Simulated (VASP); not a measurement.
A run of VASP 6.6.1:

Contents of INCAR:

```
PREC     = Accurate       # precision mode
ENCUT    = 600            # plane-wave cutoff, eV
EDIFF    = 1E-6           # SCF threshold, eV
ISMEAR   = 1              # smearing method
SIGMA    = 0.03           # smearing width, eV
LREAL    = F              # projectors in reciprocal space
LASPH    = T              # aspherical terms in the spheres
NELM     = 120            # most SCF steps
ALGO     = Normal         # electronic algorithm
ISIF     = 2              # what is computed and relaxed
LWAVE    = F              # write WAVECAR
LCHARG   = F              # write CHGCAR
NBANDS   = 16             # bands
GGA_COMPAT= F
```

KPOINTS

```
regular mesh
0
Gamma
  15 15 8
```

Contents of POSCAR:

```
Co
1.0
    2.3995686430      0.0000000000      0.0000000000
   -1.1997843215      2.0780874030      0.0000000000
    0.0000000000      0.0000000000      3.8656883379
Co
2
Direct
    0.3333333333      0.6666666667      0.2500000000
    0.6666666667      0.3333333333      0.7500000000
```

Potentials or basis: VASP PAW LDA potentials, release 64 (Co).

Launch:

```console
$ cat potpaw_LDA.64/Co/POTCAR > POTCAR
$ mpirun -np 1 vasp_std > vasp.out
```

Hardware: 1 thread of Intel Xeon 8481C, with other jobs on the host.

Question: Estimate the wall time of this run.

Answer: Run time: 23 s on 1 thread of Intel Xeon 8481C (shared host), peak memory 0.16 GiB. Counts: scf iterations 12, k points 135.
